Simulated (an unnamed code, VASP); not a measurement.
**One calculation of TaN, two programs**

```
Ta N
1.0
     3.15199    0.00000    0.00000
    -1.57600    2.72971    0.00000
     0.00000    0.00000    6.10429
Ta N
2 2
Direct
  0.33333 0.66667 0.02552
  0.66667 0.33333 0.52552
  0.33333 0.66667 0.34948
  0.66667 0.33333 0.84948
```

Alike in both runs: functional PBE; k mesh 18 × 18 × 8; occupations gaussian, width 0.1 eV; no spin polarisation.

The unnamed code relaxed the structure, and its values are those at the end. VASP's run is a single point on that final structure, the one shown.

|  | VASP | unnamed code |
| --- | --- | --- |
| version | VASP 6.6.1 | unnamed code |
| potentials or method | VASP PAW PBE potentials, release 64 (Ta_sv_GW, N) | scalar-relativistic, plane waves, PAW |
| plane-wave cutoff (eV) | 700 | 420 |
| valence electrons in the cell | 36 | 36 |

VASP gave:

* gap on the k mesh at the Fermi level (eV): none
* pressure (GPa): 0.0
* rms of the force components (eV/Å): 0.004

Question: Which values does the unnamed code return?

Answer: gap on the k mesh at the Fermi level (eV): none; pressure (GPa): 0.0; rms of the force components (eV/Å): 0.000.

A gap of «none» marks a metal or a gap that the smearing closes. With one functional, cell and mesh, what is left measures potentials, basis and numerics.

Spin-orbit coupling is off throughout.

Time and hardware:

|  | unnamed code | VASP |
| --- | --- | --- |
| wall time | 16 s | not given |
| run on | 2 threads | 1 core |
| processor | AMD EPYC 9R45 (Zen 5) | Intel Xeon Platinum 8259CL (Skylake/Cascade Lake) |
| launch command | `dft run input.yaml --threads 2 --pin off --max-ram 5120MiB --backend cpu --events-out ev --progress --plain --runs-dir out` | `mpirun -np 1 vasp_std > vasp.out` |

Each run was timed once on a host shared with other jobs, which can slow it. The unnamed code's time covers its whole relaxation, of 6 steps. The unnamed code was a development build. These times show the scale of the cost.
